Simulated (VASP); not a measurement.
Set up this calculation in VASP 6.6.1, as the native input.

- Task: single point
- Functional: r2SCAN
- Potentials or basis: VASP PAW PBE potentials, release 64 (W_sv, C)
- Cutoff: 520 eV
- k mesh: 24 × 24 × 18
- Occupations: gaussian, width 0.1 eV
- Spin: no spin polarisation
- Dipole correction: no
- Further INCAR settings: ALGO = Normal; EDIFF = 1e-06; NBANDS = 16

The system is WC.

```
W C
1.0
     2.95578    0.00000    0.00000
    -1.47789    2.55978    0.00000
     0.00000    0.00000    2.81067
W C
1 1
Direct
  0.00000 0.00000 0.00000
  0.66667 0.33333 0.50000
```

This cell differs from its parent crystal: biaxial strain in the a-b plane: +1.5 %.

One way to write it, as run:

POSCAR

```
WC
1.0
    2.9557773367      0.0000000000      0.0000000000
   -1.4778886684      2.5597782615      0.0000000000
    0.0000000000      0.0000000000      2.8106652539
W C
1 1
Direct
    0.0000000000      0.0000000000      0.0000000000
    0.6666666667      0.3333333333      0.5000000000
```

INCAR.step1

```
SYSTEM = WC
  PREC = Accurate
  ENCUT = 520
  ISMEAR = 0
  SIGMA = 0.1
  LREAL = .FALSE.
  LASPH = .TRUE.
  NELM = 80
  NBANDS = 16
  GGA = PE
  ALGO = Normal
  EDIFF = 1E-4
  LWAVE = .TRUE.
  LCHARG = .FALSE.
```

INCAR.step2

```
SYSTEM = WC
  PREC = Accurate
  ENCUT = 520
  EDIFF = 1E-6
  ISMEAR = 0
  SIGMA = 0.1
  LREAL = .FALSE.
  LASPH = .TRUE.
  NELM = 80
  ALGO = Normal
  ISIF = 2
  LWAVE = .FALSE.
  LCHARG = .FALSE.
  METAGGA = R2SCAN
  LMIXTAU = .TRUE.
  NBANDS = 16
  ISTART = 1
```

KPOINTS

```
regular mesh
0
G
  24 24 18
  0 0 0
```

Potentials or basis: VASP PAW PBE potentials, release 64 (W_sv, C).

Run with:

```sh
$ cat potpaw_PBE.64/W_sv/POTCAR potpaw_PBE.64/C/POTCAR > POTCAR
$ cp INCAR.step1 INCAR
$ mpirun -np 1 vasp_std > vasp.out
$ cp INCAR.step2 INCAR
$ mpirun -np 1 vasp_std > vasp.out
```

Results of the run:

```yaml
Pressure: -5.2 GPa
Band_gap_on_the_k_mesh: zero (bands 9 and 10 overlap by 1.45 eV)
```

Caveat: the cell differs from its parent crystal (biaxial strain in the a-b plane: +1.5 %); the stress differs along the axes, from -11 to 6 GPa; the PAW data sets were made with another functional, which shifts forces and pressure a little; spin-orbit coupling is left out, which moves the levels of the heavy elements.

Run time: 12 min on 1 thread of Intel Xeon 8259CL, with other jobs on the host, peak memory 0.32 GiB.
